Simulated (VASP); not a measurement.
**C: single point with PBE+D3(BJ)**

System: C, a slab with vacuum.

```
C
1.0
     2.46570    0.00000    0.00000
    -1.23285    2.13536    0.00000
     0.00000    0.00000   17.50000
C
4
Direct
  0.33333 0.66667 0.25714
  0.66667 0.33333 0.25714
  0.66667 0.33333 0.45771
  0.33333 0.66667 0.45771
```

This cell differs from its parent crystal: layers slid over each other.

```yaml
Program: VASP 6.6.1
Task: single point
Functional: PBE
Dispersion: D3(BJ)
Potentials_or_basis: VASP PAW PBE potentials, release 64 (C)
Cutoff: 520 eV
k_mesh: 15 × 15 × 1
Occupations: gaussian, width 0.1 eV
Spin: no spin polarisation
```

```json
{
 "Largest force": "0.010 eV/Å",
 "Dispersion energy per atom": "-0.116 eV"
}
```

Forces on the atoms (eV/Å):
```
C    0.000  0.000 -0.010
C    0.000  0.000 -0.010
C    0.000  0.000  0.010
C    0.000  0.000  0.010
```

Wall time 73 s on 1 thread of Intel Xeon 8481C, with other jobs on the host, peak memory 0.21 GiB.

Caveat: the cell differs from its parent crystal (layers slid over each other).
